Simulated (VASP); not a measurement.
# BP in VASP: further runs

BP is run at these levels: r2SCAN50, PBEsol; tasks: single point.

Everything below comes from runs of VASP 6.6.1. Logs are shortened: lines on timing, memory, paths and dates and some standing lists are left out, and cuts for length are marked.

**1. The cell of the first run**

Symmetry: F-43m, No. 216, cubic system. Conventional cell: a = 4.538 Å, b = 4.538 Å, c = 4.538 Å, α = 90.00°, β = 90.00°, γ = 90.00°. Within 2.6 Å of P (site symmetry -43m) lie 4 B at 1.97 Å. B (site symmetry -43m) has 4 P at 1.97 Å within 2.6 Å.

**2. Single point, r2SCAN50**

Input file POSCAR:

```
BP
1.0
    0.0000000000      2.2690000000      2.2690000000
    2.2690000000      0.0000000000      2.2690000000
    2.2690000000      2.2690000000      0.0000000000
P B
1 1
Direct
    0.7500000000      0.7500000000      0.7500000000
    0.0000000000      0.0000000000      0.0000000000
```

Input file INCAR.step1:

```
ALGO = Normal ; EDIFF = 1E-5
ENCUT = 910 ; GGA = PE
GGA_COMPAT = False ; ISIF = 2
ISMEAR = 0 ; LASPH = True
LCHARG = False ; LREAL = False
LWAVE = True ; NBANDS = 11
NELM = 120 ; PREC = Accurate
SIGMA = 0.01
```

Input file INCAR.step2:

```
AEXX = 0.5 ; ALGO = Normal
EDIFF = 1E-6 ; ENCUT = 910
GGA_COMPAT = False ; ISIF = 2
ISMEAR = 0 ; ISTART = 1
LASPH = True ; LCHARG = False
LHFCALC = True ; LMIXTAU = True
LREAL = False ; LWAVE = False
METAGGA = R2SCAN ; NBANDS = 11
NELM = 120 ; PREC = Accurate
PRECFOCK = Normal ; SIGMA = 0.01
```

Input file KPOINTS:

```
k-points
0
Gamma
  5 5 5
```

Potentials or basis: VASP PAW PBE potentials, release 64 (P, B_h).

On the command line:

```console
> cat potpaw_PBE.64/P/POTCAR potpaw_PBE.64/B_h/POTCAR > POTCAR
> cp INCAR.step1 INCAR
> mpirun -np 1 vasp_std > vasp.out
> cp INCAR.step2 INCAR
> mpirun -np 1 vasp_std > vasp.out
```

OUTCAR:

```text
AEXX = 0.5
   EDIFF = 1E-6
   ENCUT = 910
   ISIF = 2
   ISMEAR = 0
   ISTART = 1
   LASPH = True
   LHFCALC = True
   LREAL = False
   METAGGA = R2SCAN
   NELM = 120
   PREC = Accurate
   PRECFOCK = Normal

 ion  position               nearest neighbor table
   1  0.750  0.750  0.750-   2 1.97   2 1.97   2 1.97   2 1.97
   2  0.000  0.000  0.000-   1 1.97   1 1.97   1 1.97   1 1.97

  LATTYP: Found a face centered cubic cell.
 ALAT       =     4.5380000000

  Lattice vectors:

 A1 = (   0.0000000000,   2.2690000000,   2.2690000000)
 A2 = (   2.2690000000,   0.0000000000,   2.2690000000)
 A3 = (   2.2690000000,   2.2690000000,   0.0000000000)

Analysis of symmetry for initial positions (statically):
=====================================================================
 Subroutine PRICEL returns:
 Original cell was already a primitive cell.

 Routine SETGRP: Setting up the symmetry group for a
 face centered cubic supercell.

 Subroutine GETGRP returns: Found 24 space group operations
 (whereof 24 operations were pure point group operations)
 out of a pool of 48 trial point group operations.

The static configuration has the point symmetry T_d .

Analysis of symmetry for dynamics (positions and initial velocities):
=====================================================================
 Subroutine PRICEL returns:
 Original cell was already a primitive cell.

 Routine SETGRP: Setting up the symmetry group for a
 face centered cubic supercell.

 Subroutine GETGRP returns: Found 24 space group operations
 (whereof 24 operations were pure point group operations)
 out of a pool of 48 trial point group operations.

The dynamic configuration has the point symmetry T_d .

 Subroutine INISYM returns: Found 24 space group operations
 (whereof 24 operations are pure point group operations),
 and found     1 'primitive' translations

----------------------------------------------------------------------------------------

                                     Primitive cell

  volume of cell :      23.3633

  direct lattice vectors                    reciprocal lattice vectors
     0.000000000  2.269000000  2.269000000    -0.220361393  0.220361393  0.220361393
     2.269000000  0.000000000  2.269000000     0.220361393 -0.220361393  0.220361393
     2.269000000  2.269000000  0.000000000     0.220361393  0.220361393 -0.220361393

  length of vectors
     3.208850573  3.208850573  3.208850573     0.381677128  0.381677128  0.381677128

  position of ions in fractional coordinates (direct lattice)
     0.750000000  0.750000000  0.750000000
     0.000000000  0.000000000  0.000000000

  ion indices of the primitive-cell ions
   primitive index   ion index
                 1           1
                 2           2

----------------------------------------------------------------------------------------

 KPOINTS: k-points

Automatic generation of k-mesh.
 Grid dimensions read from file:
 generate k-points for:    5    5    5

 Generating k-lattice:

  Cartesian coordinates                     Fractional coordinates (reciprocal lattice)
    -0.044072279  0.044072279  0.044072279     0.200000000  0.000000000  0.000000000
     0.044072279 -0.044072279  0.044072279     0.000000000  0.200000000  0.000000000
     0.044072279  0.044072279 -0.044072279     0.000000000  0.000000000  0.200000000

  Length of vectors
     0.076335426  0.076335426  0.076335426

  Shift w.r.t. Gamma in fractional coordinates (k-lattice)
     0.000000000  0.000000000  0.000000000

 Subroutine IBZKPT returns following result:
 ===========================================

 Found     10 irreducible k-points:

 Following reciprocal coordinates:
            Coordinates               Weight
  0.000000  0.000000  0.000000      1.000000
  0.200000  0.000000  0.000000      8.000000
  0.400000  0.000000  0.000000      8.000000
  0.200000  0.200000  0.000000      6.000000
  0.400000  0.200000  0.000000     24.000000
 -0.400000  0.200000  0.000000     24.000000
 -0.200000  0.200000  0.000000     12.000000
  0.400000  0.400000  0.000000      6.000000
 -0.400000  0.400000  0.000000     12.000000
 -0.400000  0.400000  0.200000     24.000000
   k-points           NKPTS =     10   k-points in BZ     NKDIM =    125   number of bands    NBANDS=     11
   number of dos      NEDOS =    301   number of ions     NIONS =      2
   total plane-waves  NPLWV =  32768
   dimension x,y,z NGX =    32 NGY =   32 NGZ =   32
   dimension x,y,z NGXF=    64 NGYF=   64 NGZF=   64
   ions per type =               1   1
   NGX,Y,Z   is equivalent  to a cutoff of  16.58, 16.58, 16.58 a.u.
   NGXF,Y,Z  is equivalent  to a cutoff of  33.16, 33.16, 33.16 a.u.
 SYSTEM =  unknown system
   PREC   = accura    normal or accurate (medium, high low for compatibility)
   ISTART =      1    job   : 0-new  1-cont  2-samecut
   ICHARG =      0    charge: 1-file 2-atom 10-const
   ISPIN  =      1    spin polarized calculation?
   LNONCOLLINEAR =      F non collinear calculations
   LSORBIT =      F    spin-orbit coupling
   LASPH  =      T    aspherical Exc in radial PAW
   ENCUT  =  910.0 eV  66.88 Ry    8.18 a.u.   7.89  7.89  7.89*2*pi/ulx,y,z
   NELM   =    120;   NELMIN=  2; NELMDL=  0     # of ELM steps
   EDIFF  = 0.1E-05   stopping-criterion for ELM
   LREAL  =      F    real-space projection
   EDIFFG = 0.1E-04   stopping-criterion for IOM
   NSW    =      0    number of steps for IOM
   IBRION =     -1    ionic relax: 0-MD 1-quasi-New 2-CG
   NFREE  =      0    steps in history (QN), initial steepest desc. (CG)
   ISIF   =      2    stress and relaxation
   ISYM   =      3    0-nonsym 1-usesym 2-fastsym
   POTIM  = 0.5000    time-step for ionic-motion
   TEBEG  =    0.0;   TEEND  =   0.0 temperature during run
   PSTRESS=    0.0 pullay stress
   NELECT =       8.0000    total number of electrons
   NUPDOWN=      -1.0000    fix difference up-down
   EMIN   =  10.00;   EMAX   =-10.00  energy-range for DOS
   EFERMI =   0.00;   METHOD = LEGACY
   ISMEAR =     0;   SIGMA  =   0.01  broadening in eV -4-tet -1-fermi 0-gaus
   EFERMI_NEDOS =   21; number of points for ismear=-14 and -15
   IALGO  =     38    algorithm
   IMIX   =      1    mixing-type and parameters
     AMIX     =   0.40;   BMIX     =  1.00
     AMIX_MAG =   1.60;   BMIX_MAG =  1.00
  volume/ion in A,a.u.               =      11.68        78.83
  Fermi-wavevector in a.u.,A,eV,Ry     =   1.145320  2.164342 17.847562  1.311759
  Thomas-Fermi vector in A             =   2.282009
   LORBIT       =      0    0 simple, 1 ext, 2 COOP (PROOUT), +10 PAW based schemes
   METAGGA = R2SCAN    functional components
   LHFCALC =     T    Hartree Fock is set to
   PRECFOCK=normal    Normal, Fast or Accurate (Low or Medium for compatibility)
   ENCUT4O =  -1.0   cutoff for four orbital integrals eV
   NKREDX  =     1    reduce k-point grid by
   NKREDY  =     1    reduce k-point grid by
   NKREDZ  =     1    reduce k-point grid by
   AEXX    =    0.5000 exact exchange contribution
   HFSCREEN=    0.0000 screening length (either q_TF or 0.3 A-1)
   HFSCREENC=   0.0000 screening length for correlation (either q_TF or 0.3 A-1)
   ENCUTFOCK=  -1.0 apply spherical cutoff to Coloumb kernel
   IVDW    =     0    specifies the selected vdW correction
   LEPSILON=     F    determine dielectric tensor
   LRPA    =     F    only Hartree local field effects (RPA)
 non-spin polarized calculation
 Gauss-broadening in eV      SIGMA  =   0.01
  energy-cutoff  :      910.00
  volume of cell :       23.36
 maximum number of plane-waves:      1476
  NGX = 24; NGY = 24; NGZ = 24

 number of electron       8.0000000 magnetization

 Free energy of the ion-electron system (eV)
  ---------------------------------------------------
  ext. energy  EPLUGINS =         0.00000000
  ---------------------------------------------------
  free energy    TOTEN  =       -20.74654190 eV

  energy without entropy =      -20.74654190  energy(sigma->0) =      -20.74654190

 E-fermi :   6.5516     XC(G=0):  -6.4205

 val. band max:        6.3998368762   @ k =   0.0000   0.0000   0.0000
 cond. band min:      10.6541950201   @ k =   0.4000   0.4000   0.0000
 fundamental gap:      4.2543581439
 Fermi energy:         6.5515892040

 k-point     1 :       0.0000    0.0000    0.0000
  band No.  band energies     occupation
      1     -12.5869      2.00000
      2       6.3998      2.00000
      3       6.3998      2.00000
      4       6.3998      2.00000
      5      13.2120      0.00000
      6      13.2120      0.00000
      7      13.2120      0.00000
      8      17.9840      0.00000
      9      21.8817      0.00000
     10      22.8429      0.00000
     11      22.8429      0.00000

 k-point     2 :       0.2000    0.0000    0.0000
  band No.  band energies     occupation
      1     -11.7241      2.00000
      2       1.9958      2.00000
      3       5.3971      2.00000
      4       5.3971      2.00000
      5      13.9330      0.00000
      6      14.5398      0.00000
      7      14.5398      0.00000
      8      19.8777      0.00000
      9      21.3551      0.00000
     10      21.3551      0.00000
     11      23.5200      0.00000

 k-point     3 :       0.4000    0.0000    0.0000
  band No.  band energies     occupation
      1      -9.3837      2.00000
      2      -3.4909      2.00000
      3       4.3772      2.00000
      4       4.3772      2.00000
      5      13.7273      0.00000
      6      14.8032      0.00000
      7      14.8032      0.00000
      8      20.7901      0.00000
      9      24.1024      0.00000
     10      24.1024      0.00000
     11      25.0799      0.00000
[... 71 lines left out ...]
 k-point     9 :      -0.4000    0.4000    0.0000
  band No.  band energies     occupation
      1      -6.5032      2.00000
      2      -4.0209      2.00000
      3      -0.6702      2.00000
      4       1.8526      2.00000
      5      11.4156      0.00000
      6      14.6469      0.00000
      7      21.6275      0.00000
      8      22.3548      0.00000
      9      23.6395      0.00000
     10      24.7187      0.00000
     11      29.9825      0.00000

 k-point    10 :      -0.4000    0.4000    0.2000
  band No.  band energies     occupation
      1      -7.3855      2.00000
      2      -2.9631      2.00000
      3      -0.4232      2.00000
      4       1.2438      2.00000
      5      14.5694      0.00000
      6      15.6617      0.00000
      7      17.1910      0.00000
      8      21.6257      0.00000
      9      22.5139      0.00000
     10      25.7976      0.00000
     11      29.6637      0.00000

------------------------ aborting loop because EDIFF is reached ----------------------------------------

  FORCE on cell =-STRESS in cart. coord.  units (eV):
  Direction    XX          YY          ZZ          XY          YZ          ZX
  --------------------------------------------------------------------------------------
  -------------------------------------------------------------------------------------
  Total       -0.7385047     -0.7385047     -0.7385047      0.0000000      0.0000000     -0.0000000
  in kB      -50.6442738    -50.6442738    -50.6442738      0.0000000      0.0000000     -0.0000000
  external PRESSURE =     -50.6442738 kB  Pullay stress =       0.0000000 kB

 VOLUME and BASIS-vectors are now :
 -----------------------------------------------------------------------------
  energy-cutoff  :      910.00
  volume of cell :       23.36
      direct lattice vectors                 reciprocal lattice vectors
     0.000000000  2.269000000  2.269000000    -0.220361393  0.220361393  0.220361393
     2.269000000  0.000000000  2.269000000     0.220361393 -0.220361393  0.220361393
     2.269000000  2.269000000  0.000000000     0.220361393  0.220361393 -0.220361393

 POSITION                                       TOTAL-FORCE (eV/Angst)
 -----------------------------------------------------------------------------------
      3.40350      3.40350      3.40350        -0.000000     -0.000000     -0.000000
      0.00000      0.00000      0.00000         0.000000      0.000000      0.000000
 -----------------------------------------------------------------------------------
    total drift:                               -0.000002     -0.000002     -0.000002

  FREE ENERGIE OF THE ION-ELECTRON SYSTEM (eV)
  ---------------------------------------------------
  free  energy   TOTEN  =       -20.7465419039 eV

  energy  without entropy=      -20.7465419039  energy(sigma->0) =      -20.74654190
```

Run time: 2.3 min. Hardware: 1 thread of Intel Xeon 6975P-C (Granite Rapids), shared host; peak memory 0.19 GiB.

What came out:

- Free energy: -20.7465 eV
- Pressure: -5.1 GPa
- Band gap on the k mesh: 4.25 eV, indirect (least direct gap 6.81 eV)

Caveat: the k points lie up to 0.48 Å⁻¹ apart; the PAW data sets were made with another functional, which shifts forces and pressure a little. A k mesh can miss the band edges.

**3. Single point, PBEsol (atoms moved at random)**

Input file INCAR:

```
SYSTEM = BP
PREC = Accurate
ENCUT = 520
EDIFF = 1E-6
ISMEAR = -1
SIGMA = 0.05
LREAL = .FALSE.
LASPH = .TRUE.
NELM = 60
ALGO = Normal
ISIF = 2
LWAVE = .FALSE.
LCHARG = .TRUE.
GGA = PS
LELF = .TRUE.
LVHAR = .TRUE.
NBANDS = 11
```

Input file KPOINTS:

```
Automatic mesh
0
G
  10 10 10
  0 0 0
```

Input file POSCAR:

```
BP
1.0
    0.0000000000      2.2690000000      2.2690000000
    2.2690000000      0.0000000000      2.2690000000
    2.2690000000      2.2690000000      0.0000000000
P B
1 1
Direct
    0.7546500000      0.7555510000      0.7433890000
   -0.0097010000      0.0090470000     -0.0024710000
```

Potentials or basis: VASP PAW PBE potentials, release 64 (P, B).

On the command line:

```console
> cat potpaw_PBE.64/P/POTCAR potpaw_PBE.64/B/POTCAR > POTCAR
> mpirun -np 1 vasp_std > vasp.out
```

It took 66 s on 1 thread of AMD EPYC 7R13 (Zen 3), shared host; peak memory 0.2 GiB.

It converged, with:

- Free energy: -13.6591 eV
- Pressure: -1.7 GPa
- Largest force: 0.675 eV/Å
- Band gap on the k mesh: 0.79 eV, indirect (least direct gap 2.80 eV)

Forces on the atoms (eV/Å):
```
P    0.296 -0.414 -0.443
B   -0.296  0.414  0.443
```

Stress tensor (GPa, compression positive):
```
-1.72  1.19  1.11
 1.19 -1.75 -0.78
 1.11 -0.78 -1.75
```

Levels at points of the mesh, in eV from the valence-band top:
| k point | band 1 | band 2 | band 3 | band 4 | band 5 | band 6 | band 7 | band 8 | band 9 |
| --- | --- | --- | --- | --- | --- | --- | --- | --- | --- |
| (0.00, 0.00, 0.00) | -15.84 | -0.54 | -0.47 | 0.00 | 2.80 | 3.10 | 3.15 | 7.00 | 10.90 |
| (0.50, 0.00, 0.00) | -12.54 | -9.30 | -2.18 | -2.13 | 3.37 | 4.19 | 4.26 | 9.52 | 14.27 |
| (0.00, 0.50, 0.00) | -12.48 | -9.47 | -2.27 | -1.91 | 3.39 | 4.10 | 4.57 | 9.60 | 14.08 |
| (0.00, 0.00, 0.50) | -12.47 | -9.47 | -2.27 | -1.91 | 3.39 | 4.11 | 4.57 | 9.60 | 14.08 |
| (0.50, 0.50, 0.50) | -12.46 | -9.50 | -2.25 | -1.92 | 3.40 | 4.14 | 4.57 | 9.62 | 14.09 |
| (0.50, 0.50, 0.00) | -10.97 | -8.94 | -4.55 | -4.42 | 0.87 | 1.19 | 11.74 | 11.78 | 14.76 |
| (0.00, 0.50, 0.50) | -10.96 | -8.94 | -4.53 | -4.44 | 0.88 | 1.18 | 11.75 | 11.77 | 14.76 |
| (0.50, 0.00, 0.50) | -10.97 | -8.94 | -4.54 | -4.42 | 0.87 | 1.19 | 11.74 | 11.78 | 14.76 |

Caveat: the cell differs from its parent crystal (atoms moved at random); the PAW data sets were made with another functional, which shifts forces and pressure a little.
